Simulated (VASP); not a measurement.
Input of a VASP 6.6.1 run:

File INCAR:

```
  PREC = Accurate
  ENCUT = 400
  EDIFF = 1E-6
  ISMEAR = 0
  SIGMA = 0.04
  LREAL = F
  LASPH = T
  NELM = 120
  ALGO = Normal
  ISIF = 2
  LWAVE = F
  LCHARG = F
  LDIPOL = T
  IDIPOL = 3
  DIPOL = 0.5 0.5 0.645
  GGA = PE
  IVDW = 12
  NBANDS = 12
  GGA_COMPAT = F
  NELMDL = -8
```

File KPOINTS:

```
Automatic mesh
0
Gamma
  12 12 1
```

POSCAR

```
Sb
1.0
    4.1313930608      0.0000000000      0.0000000000
   -2.0656965304      3.5778913437      0.0000000000
    0.0000000000      0.0000000000     23.2500000000
Sb
2
Direct
    0.0000000000      0.0000000000      0.6099824152
    0.6666666667      0.3333333333      0.6798727875
```

Potentials or basis: VASP PAW PBE potentials, release 64 (Sb).

The run is started by

```bash
$ cat potpaw_PBE.64/Sb/POTCAR > POTCAR
$ mpirun -np 1 vasp_std > vasp.out
```

Estimate the dispersion energy per atom.

-0.229 eV.

Estimate the band gap on the k mesh.

1.35 eV (least direct gap 1.55 eV).

Estimate the largest force.

0.108 eV/Å.

Forces on the atoms (eV/Å):
```
Sb   0.000  0.000 -0.108
Sb   0.000  0.000  0.108
```

Caveat: spin-orbit coupling is left out, which moves the levels of the heavy elements.

The PBE+D3(BJ) single point behind this (2 atoms in its input) needed 62 s on one MPI rank of Intel Xeon 8481C. The host was shared, so the time is rough.
